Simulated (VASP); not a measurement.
# SiC (P3m1) in VASP: single point with LDA

Aim: the single point of SiC with LDA.

All numbers are computed with VASP 6.6.1; they aren't measurements. Logs are shortened: lines on timing, memory, paths and dates and some standing lists are left out, and cuts for length are marked.

**1. The cell of the first run**

It takes space group P3m1 (No. 156, trigonal). The conventional cell has a = 3.076 Å, b = 3.076 Å, c = 5.048 Å, α = 90.00°, β = 90.00°, γ = 120.00°. Within 2.5 Å of Si (site symmetry 3m) lie 4 C at 1.85 to 1.89 Å. Si (site symmetry 3m) has 4 C at 1.85 to 2.04 Å within 2.5 Å. C (site symmetry 3m) has 4 Si at 1.85 Å within 2.5 Å. C (site symmetry 3m) has 4 Si at 1.89 to 2.04 Å within 2.5 Å.

**2. Single point, LDA**

INCAR reads:

```
ALGO = Normal ; EDIFF = 1E-6
ENCUT = 600 ; GGA_COMPAT = F
ISIF = 2 ; ISMEAR = 0
LASPH = T ; LCHARG = F
LREAL = F ; LWAVE = F
NBANDS = 16 ; NELM = 120
PREC = Accurate ; SIGMA = 0.05
```

KPOINTS reads:

```
k-points
0
Gamma
  12 12 6
```

POSCAR reads:

```
SiC
1.0
    3.0759982064      0.0000000000      0.0000000000
   -1.5379991032      2.6638925888      0.0000000000
    0.0000000000      0.0000000000      5.0480000000
Si C
2 2
Direct
    0.3333333333      0.6666666667      0.0148573693
    0.6666666667      0.3333333333      0.4851426307
    0.3333333333      0.6666666667      0.3816101781
    0.6666666667      0.3333333333      0.8883898219
```

Potentials or basis: VASP PAW LDA potentials, release 64 (Si, C).

Launch:

```
$ cat potpaw_LDA.64/Si/POTCAR potpaw_LDA.64/C/POTCAR > POTCAR
$ mpirun -np 1 vasp_std > vasp.out
```

OUTCAR:

```text
EDIFF = 1E-6
   ENCUT = 600
   ISIF = 2
   ISMEAR = 0
   LASPH = T
   LREAL = F
   NELM = 120
   PREC = Accurate

 ion  position               nearest neighbor table
   1  0.333  0.667  0.015-   3 1.85   4 1.89   4 1.89   4 1.89   2 2.96   2 2.96   2 2.96
   2  0.667  0.333  0.485-   3 1.85   3 1.85   3 1.85   4 2.04   1 2.96   1 2.96   1 2.96
   3  0.333  0.667  0.382-   2 1.85   2 1.85   2 1.85   1 1.85
   4  0.667  0.333  0.888-   1 1.89   1 1.89   1 1.89   2 2.04

  LATTYP: Found a hexagonal cell.
 ALAT       =     3.0759982064
 C/A-ratio  =     1.6410932846

  Lattice vectors:

 A1 = (   3.0759982064,   0.0000000000,   0.0000000000)
 A2 = (  -1.5379991032,   2.6638925888,   0.0000000000)
 A3 = (   0.0000000000,   0.0000000000,   5.0480000000)

Analysis of symmetry for initial positions (statically):
=====================================================================
 Subroutine PRICEL returns:
 Original cell was already a primitive cell.

 Routine SETGRP: Setting up the symmetry group for a
 hexagonal supercell.

 Subroutine GETGRP returns: Found  6 space group operations
 (whereof  6 operations were pure point group operations)
 out of a pool of 24 trial point group operations.

The static configuration has the point symmetry C_3v.

Analysis of symmetry for dynamics (positions and initial velocities):
=====================================================================
 Subroutine PRICEL returns:
 Original cell was already a primitive cell.

 Routine SETGRP: Setting up the symmetry group for a
 hexagonal supercell.

 Subroutine GETGRP returns: Found  6 space group operations
 (whereof  6 operations were pure point group operations)
 out of a pool of 24 trial point group operations.

The dynamic configuration has the point symmetry C_3v.

 Subroutine INISYM returns: Found  6 space group operations
 (whereof  6 operations are pure point group operations),
 and found     1 'primitive' translations

----------------------------------------------------------------------------------------

                                     Primitive cell

  volume of cell :      41.3640

  direct lattice vectors                    reciprocal lattice vectors
     3.075998206  0.000000000  0.000000000     0.325097719  0.187695255  0.000000000
    -1.537999103  2.663892589  0.000000000     0.000000000  0.375390511  0.000000000
     0.000000000  0.000000000  5.048000000     0.000000000  0.000000000  0.198098257

  length of vectors
     3.075998206  3.075998206  5.048000000     0.375390511  0.375390511  0.198098257

  position of ions in fractional coordinates (direct lattice)
     0.333333333  0.666666667  0.014857369
     0.666666667  0.333333333  0.485142631
     0.333333333  0.666666667  0.381610178
     0.666666667  0.333333333  0.888389822

  ion indices of the primitive-cell ions
   primitive index   ion index
                 1           1
                 2           2
                 3           3
                 4           4

----------------------------------------------------------------------------------------

 KPOINTS: k-points

Automatic generation of k-mesh.
 Grid dimensions read from file:
 generate k-points for:   12   12    6

 Generating k-lattice:

  Cartesian coordinates                     Fractional coordinates (reciprocal lattice)
     0.027091477  0.015641271  0.000000000     0.083333333 -0.000000000  0.000000000
     0.000000000  0.031282543  0.000000000     0.000000000  0.083333333  0.000000000
     0.000000000  0.000000000  0.033016376     0.000000000  0.000000000  0.166666667

  Length of vectors
     0.031282543  0.031282543  0.033016376

  Shift w.r.t. Gamma in fractional coordinates (k-lattice)
     0.000000000  0.000000000  0.000000000

 Subroutine IBZKPT returns following result:
 ===========================================

 Found    100 irreducible k-points:

 Following reciprocal coordinates:
            Coordinates               Weight
  0.000000  0.000000  0.000000      1.000000
  0.083333 -0.000000  0.000000      6.000000
  0.166667 -0.000000  0.000000      6.000000
  0.250000  0.000000  0.000000      6.000000
  0.333333 -0.000000  0.000000      6.000000
  0.416667 -0.000000  0.000000      6.000000
[... 16 lines left out ...]
  0.166667 -0.000000  0.166667      6.000000
  0.000000  0.166667  0.166667      6.000000
 [... further k-points ...]
   k-points           NKPTS =    100   k-points in BZ     NKDIM =    100   number of bands    NBANDS=     16
   number of dos      NEDOS =    301   number of ions     NIONS =      4
   total plane-waves  NPLWV =  31360
   dimension x,y,z NGX =    28 NGY =   28 NGZ =   40
   dimension x,y,z NGXF=    56 NGYF=   56 NGZF=   80
   ions per type =               2   2
   NGX,Y,Z   is equivalent  to a cutoff of  15.13, 15.13, 13.17 a.u.
   NGXF,Y,Z  is equivalent  to a cutoff of  30.27, 30.27, 26.35 a.u.
 SYSTEM =  unknown system
   PREC   = accura    normal or accurate (medium, high low for compatibility)
   ISTART =      0    job   : 0-new  1-cont  2-samecut
   ICHARG =      2    charge: 1-file 2-atom 10-const
   ISPIN  =      1    spin polarized calculation?
   LNONCOLLINEAR =      F non collinear calculations
   LSORBIT =      F    spin-orbit coupling
   LASPH  =      T    aspherical Exc in radial PAW
   ENCUT  =  600.0 eV  44.10 Ry    6.64 a.u.   6.14  6.14 10.08*2*pi/ulx,y,z
   NELM   =    120;   NELMIN=  2; NELMDL= -5     # of ELM steps
   EDIFF  = 0.1E-05   stopping-criterion for ELM
   LREAL  =      F    real-space projection
   EDIFFG = 0.1E-04   stopping-criterion for IOM
   NSW    =      0    number of steps for IOM
   IBRION =     -1    ionic relax: 0-MD 1-quasi-New 2-CG
   NFREE  =      0    steps in history (QN), initial steepest desc. (CG)
   ISIF   =      2    stress and relaxation
   ISYM   =      2    0-nonsym 1-usesym 2-fastsym
   POTIM  = 0.5000    time-step for ionic-motion
   TEBEG  =    0.0;   TEEND  =   0.0 temperature during run
   PSTRESS=    0.0 pullay stress
   NELECT =      16.0000    total number of electrons
   NUPDOWN=      -1.0000    fix difference up-down
   EMIN   =  10.00;   EMAX   =-10.00  energy-range for DOS
   EFERMI =   0.00;   METHOD = LEGACY
   ISMEAR =     0;   SIGMA  =   0.05  broadening in eV -4-tet -1-fermi 0-gaus
   EFERMI_NEDOS =   21; number of points for ismear=-14 and -15
   IALGO  =     38    algorithm
   IMIX   =      4    mixing-type and parameters
     AMIX     =   0.40;   BMIX     =  1.00
     AMIX_MAG =   1.60;   BMIX_MAG =  1.00
  volume/ion in A,a.u.               =      10.34        69.78
  Fermi-wavevector in a.u.,A,eV,Ry     =   1.192818  2.254099 19.358564  1.422814
  Thomas-Fermi vector in A             =   2.328847
   LORBIT       =      0    0 simple, 1 ext, 2 COOP (PROOUT), +10 PAW based schemes
   GGA     = CA    functional components
   LHFCALC =     F    Hartree Fock is set to
   AEXX    =    0.0000 exact exchange contribution
   IVDW    =     0    specifies the selected vdW correction
   LEPSILON=     F    determine dielectric tensor
   LRPA    =     F    only Hartree local field effects (RPA)
 non-spin polarized calculation
 Gauss-broadening in eV      SIGMA  =   0.05
  energy-cutoff  :      600.00
  volume of cell :       41.36
 maximum number of plane-waves:      1404
 NGX is ok and might be reduce to    28

 number of electron      16.0000000 magnetization

 Free energy of the ion-electron system (eV)
  ---------------------------------------------------
  ext. energy  EPLUGINS =         0.00000000
  ---------------------------------------------------
  free energy    TOTEN  =       -33.05576782 eV

  energy without entropy =      -33.05576782  energy(sigma->0) =      -33.05576782

 E-fermi :   8.6044     XC(G=0): -11.5462

 val. band max:        8.3427710241   @ k =   0.0000   0.0000   0.0000
 cond. band min:      10.5585784012   @ k =   0.3333   0.3333   0.0000
 fundamental gap:      2.2158073772
 Fermi energy:         8.6043708991

 k-point     1 :       0.0000    0.0000    0.0000
  band No.  band energies     occupation
      1      -7.3994      2.00000
      2      -3.6643      2.00000
      3      -0.3556      2.00000
      4       6.5468      2.00000
      5       6.5468      2.00000
      6       8.2874      2.00000
[... 8 lines left out ...]
     15      16.9678      0.00000
     16      19.5086      0.00000

 k-point     2 :       0.0833   -0.0000    0.0000
  band No.  band energies     occupation
      1      -7.2789      2.00000
      2      -3.5591      2.00000
      3      -0.2437      2.00000
      4       5.9016      2.00000
      5       6.3552      2.00000
      6       7.8107      2.00000
[... 8 lines left out ...]
     15      17.2564      0.00000
     16      18.5872      0.00000

 k-point     3 :       0.1667   -0.0000    0.0000
  band No.  band energies     occupation
      1      -6.9205      2.00000
      2      -3.2517      2.00000
      3       0.0828      2.00000
      4       4.4630      2.00000
      5       5.9080      2.00000
      6       6.6755      2.00000
[... 8 lines left out ...]
     15      17.6808      0.00000
     16      17.8589      0.00000

 k-point     4 :       0.2500    0.0000    0.0000
  band No.  band energies     occupation
      1      -6.3354      2.00000
      2      -2.7753      2.00000
      3       0.5718      2.00000
      4       2.8688      2.00000
      5       5.2822      2.00000
      6       5.4108      2.00000
[... 8 lines left out ...]
     15      18.1317      0.00000
     16      18.6721      0.00000
[... 324 lines left out ...]
 k-point    22 :       0.0000    0.0833    0.1667
  band No.  band energies     occupation
      1      -7.1583      2.00000
      2      -4.0753      2.00000
      3       0.5011      2.00000
      4       5.9575      2.00000
      5       6.4101      2.00000
      6       7.4166      2.00000
[... 8 lines left out ...]
     15      16.9671      0.00000
     16      18.9485      0.00000

 k-point    23 :       0.1667   -0.0000    0.1667
  band No.  band energies     occupation
      1      -6.8011      2.00000
      2      -3.7518      2.00000
      3       0.7909      2.00000
      4       4.5626      2.00000
      5       5.9737      2.00000
      6       6.3764      2.00000
[... 8 lines left out ...]
     15      17.8359      0.00000
     16      18.5676      0.00000

 k-point    24 :       0.0000    0.1667    0.1667
  band No.  band energies     occupation
      1      -6.8011      2.00000
      2      -3.7520      2.00000
      3       0.7935      2.00000
      4       4.5462      2.00000
      5       5.9735      2.00000
      6       6.3864      2.00000
[... 8 lines left out ...]
     15      17.6443      0.00000
     16      18.1538      0.00000

 [... further k-points ...]

------------------------ aborting loop because EDIFF is reached ----------------------------------------

  FORCE on cell =-STRESS in cart. coord.  units (eV):
  Direction    XX          YY          ZZ          XY          YZ          ZX
  --------------------------------------------------------------------------------------
  -------------------------------------------------------------------------------------
  Total       -0.4990534     -0.4990534     -1.0845732      0.0000000      0.0000000      0.0000000
  in kB      -19.3301608    -19.3301608    -42.0094796      0.0000000      0.0000000      0.0000000
  external PRESSURE =     -26.8899337 kB  Pullay stress =       0.0000000 kB

 VOLUME and BASIS-vectors are now :
 -----------------------------------------------------------------------------
  energy-cutoff  :      600.00
  volume of cell :       41.36
      direct lattice vectors                 reciprocal lattice vectors
     3.075998206  0.000000000  0.000000000     0.325097719  0.187695255  0.000000000
    -1.537999103  2.663892589  0.000000000     0.000000000  0.375390511  0.000000000
     0.000000000  0.000000000  5.048000000     0.000000000  0.000000000  0.198098257

 POSITION                                       TOTAL-FORCE (eV/Angst)
 -----------------------------------------------------------------------------------
     -0.00000      1.77593      0.07500         0.000000      0.000000     -1.909002
      1.53800      0.88796      2.44900         0.000000      0.000000      2.814539
     -0.00000      1.77593      1.92637        -0.000000      0.000000     -0.186167
      1.53800      0.88796      4.48459         0.000000     -0.000000     -0.719369
 -----------------------------------------------------------------------------------
    total drift:                                0.000000     -0.000000      0.000259

  FREE ENERGIE OF THE ION-ELECTRON SYSTEM (eV)
  ---------------------------------------------------
  free  energy   TOTEN  =       -33.0557678199 eV

  energy  without entropy=      -33.0557678199  energy(sigma->0) =      -33.05576782
```

Run time: 1.9 min. Hardware: 1 thread of Oxide Virtual Turin-like, shared host; peak memory 0.16 GiB.

What came out:

```yaml
Free_energy: -33.0558 eV
Pressure: -2.7 GPa
Largest_force: 2.815 eV/Å
Band_gap_on_the_k_mesh: 2.22 eV (least direct gap 3.75 eV)
```

Forces on the atoms (eV/Å):
```
Si   0.000  0.000 -1.909
Si   0.000  0.000  2.815
C    0.000  0.000 -0.186
C    0.000  0.000 -0.719
```

Stress tensor (GPa, compression positive):
```
-1.93  0.00  0.00
 0.00 -1.93  0.00
 0.00  0.00 -4.20
```

Caveat: forces of over 1 eV/Å act on the atoms, so gaps and moduli don't describe the material at rest.
